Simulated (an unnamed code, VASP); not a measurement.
**One calculation of Co, two programs**

```
Co
1.0
     2.38746    0.00000    0.00000
     0.00000    2.38746    0.00000
     0.00000    0.00000    2.38746
Co
1
Direct
  0.00000 0.00000 0.00000
```

Alike in both runs: task single point; functional r2SCAN; k mesh 15 × 15 × 15; occupations fermi-dirac, width 0.05 eV; collinear spin.

|  | VASP | unnamed code |
| --- | --- | --- |
| version | VASP 6.6.1 | unnamed code |
| potentials or method | VASP PAW PBE potentials, release 64 (Co) | plane waves (500 eV) with PAW, scalar-relativistic |
| plane-wave cutoff (eV) | 520 | 500 |
| valence electrons in the cell | 9 | 17 |

```tsv
	VASP	unnamed code	unnamed code less VASP
pressure (GPa)	-10.1	-10.0	+0.10
net moment per atom (μB)	2.04	2.06	+0.021
size of the moment on the site where the two differ most (μB)	2.09	2.13	+0.038
```

VASP's potentials were made for PBE, not for r2SCAN. Site moments also hang on the region over which each program counts them. With one functional, cell and mesh, what is left measures potentials, basis and numerics. VASP's potentials hold 9 valence electrons a cell and the unnamed code's 17, so a difference there can come from the potentials and not from the codes. The unnamed code's warnings: stability check not made.

Run times:

- unnamed code: 16 s of wall time on 1 thread of an Intel Xeon Platinum 8259CL (Skylake/Cascade Lake), started by `dft run input.yaml --threads 1 --pin off --max-ram 3584MiB --backend cpu --events-out ev --progress --plain --runs-dir out`.

Each time is that of a single run on a shared host, so it is rough. A time includes anything else that the run computed. The unnamed code was a development build.
